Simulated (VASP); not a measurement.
## Cd4N: single point with LDA

The system is Cd4N.

```
N Cd
1.0
     4.61454    0.00000    0.00000
     0.00000    4.61454    0.00000
     0.00000    0.00000    4.61454
N Cd
1 4
Cartesian
  0.0000 0.0000 0.0000
  2.3073 2.3073 2.3073
  0.0000 2.3073 2.3073
  2.3073 0.0000 2.3073
  2.3073 2.3073 0.0000
```

```yaml
Program: VASP 6.6.1
Task: single point
Functional: LDA
Potentials_or_basis: VASP PAW LDA potentials, release 64 (N, Cd)
Cutoff: 600 eV
k_mesh: 7 × 7 × 7
Occupations: fermi-dirac, width 0.1 eV
Spin: no spin polarisation
```

```
Pressure               : 28.5 GPa
Band gap on the k mesh : zero (an odd number of electrons rules out a gap without spin polarisation)
```

Levels at points of the mesh, in eV from the Fermi level:
| k point | band 22 | band 23 | band 24 | band 25 | band 26 | band 27 | band 28 | band 29 | band 30 | band 31 |
| --- | --- | --- | --- | --- | --- | --- | --- | --- | --- | --- |
| (0.00, 0.00, 0.00) | -6.83 | -1.97 | -1.97 | -1.97 | 0.62 | 0.62 | 0.62 | 1.64 | 1.64 | 6.08 |

Wall time 110 s on 1 thread of Intel Xeon 8481C (shared host), peak memory 0.23 GiB.

Caveat: the cell stands under pressure.
